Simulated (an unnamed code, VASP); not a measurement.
## Two plane-wave programs on NaCl

The input POSCAR:

```
NaCl
1.0
    3.5253839872      0.0000000000      0.0000000000
    0.0000000000      3.5253839872      0.0000000000
    0.0000000000      0.0000000000      3.5253839872
Cl Na
1 1
Direct
    0.5000000000      0.5000000000      0.5000000000
    0.0000000000      0.0000000000      0.0000000000
```

Contents of INCAR.step1:

```
SYSTEM = NaCl
PREC = Accurate
ENCUT = 520
EDIFF = 1E-5
ISMEAR = -1
SIGMA = 0.05
LREAL = .False.
LASPH = .True.
NELM = 100
ALGO = Normal
ISIF = 2
LWAVE = .True.
NBANDS = 14
GGA = PE
```

INCAR.step2

```
SYSTEM = NaCl
PREC = Accurate
ENCUT = 520
EDIFF = 1E-7
ISMEAR = -1
SIGMA = 0.05
LREAL = .False.
LASPH = .True.
NELM = 100
ALGO = Normal
ISIF = 2
LWAVE = .False.
LCHARG = .True.
GGA = PE
LHFCALC = .True.
AEXX = 0.25
PRECFOCK = Normal
LELF = .True.
LVHAR = .True.
NBANDS = 14
ISTART = 1
```

Contents of KPOINTS:

```
regular mesh
0
Gamma
  4 4 4
  0 0 0
```

File input:

```
crystal:
  lattice:
    - [3.5253839872, 0.0, 0.0]
    - [0.0, 3.5253839872, 0.0]
    - [0.0, 0.0, 3.5253839872]
  atoms:
    - { symbol: Cl, position: [0.5, 0.5, 0.5] }
    - { symbol: Na, position: [0.0, 0.0, 0.0] }
hamiltonian:
  xc: pbe0
  pseudopotentials: { kind: paw }
kpoints:
  mp_grid: { grid: [4, 4, 4] }
scf:
  occupations: { method: fermi_dirac, width: 0.05 }
output:
  forces: true
  stress: true
  eigenvalues: true
```

Alike in both runs: task single point; functional PBE0; k mesh 4 × 4 × 4; occupations fermi-dirac, width 0.05 eV; no spin polarisation.

|  | VASP | unnamed code |
| --- | --- | --- |
| version | VASP 6.6.1 | unnamed code |
| potentials or method | VASP PAW PBE potentials, release 64 (Cl, Na_pv) | unnamed-code PAW |
| plane-wave cutoff (eV) | 520 | 420 |
| valence electrons in the cell | 14 | 16 |

```tsv
	VASP	unnamed code	unnamed code less VASP
gap on the k mesh at the Fermi level (eV)	5.96	5.95	-0.015
least direct gap on the mesh (eV)	6.48	6.46	-0.015
pressure (GPa)	-1.0	-0.9	+0.08
```

VASP's potentials hold 14 valence electrons a cell and the unnamed code's 16, so a difference there can come from the potentials and not from the codes.

The k mesh is coarse, so the values compare programs but aren't converged.

Run times:

|  | VASP | unnamed code |
| --- | --- | --- |
| wall time | not given | 4.2 s |
| run on | 1 core | 2 threads |
| processor | Intel Xeon 8259CL | AMD EPYC 7R13 (Zen 3) |
| GPUs | none | 1 NVIDIA H100 GPU |
| launch command | `mpirun -np 1 vasp_std > vasp.out` | not recorded |

Each run was timed once on a shared host, so it is rough. A run may also have computed things that aren't shown. The unnamed code was a development build. These times show the scale of the cost.
